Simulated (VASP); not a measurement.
The system is AlN.

```
Al N
1.0
     2.83285    0.00000    0.00000
    -1.41643    2.45332    0.00000
     0.00000    0.00000    4.84101
Al N
2 2
Direct
  0.00000 0.00000 0.00000
  0.00000 0.00000 0.50000
  0.33333 0.66667 0.25000
  0.66667 0.33333 0.75000
```

Base run:

* Program: VASP 6.6.1
* Functional: HF
* Potentials or basis: VASP PAW PBE potentials, release 64 (Al, N)
* Cutoff: 520 eV
* k mesh: 9 × 9 × 4
* Occupations: gaussian, width 0.01 eV
* Spin: no spin polarisation

Its results: band gap on the k mesh 10.15 eV (least direct gap 11.89 eV).

Problem. The run is repeated on the same cell with these changes: functional from HF to r2SCAN; further incar settings from ALGO = Normal; EDIFF = 1e-06; NBANDS = 16 to ALGO = Normal; EDIFF = 1e-08. What comes out?

Solution. Band gap on the k mesh 5.88 eV (least direct gap 5.96 eV).

Caveats: the cell stands under tension (at least some runs).

A k mesh can miss the band edges.

Of two timed runs behind this (inputs of 4 atoms), the shorter took 10 min of wall time and the longer 45 min, on 1 to 4 MPI ranks of Intel Xeon 6975P-C (Granite Rapids) or virtual AMD Turin. For example: HF single point, 45 min on 4 MPI ranks. The hosts were shared with other jobs, which can slow a run.
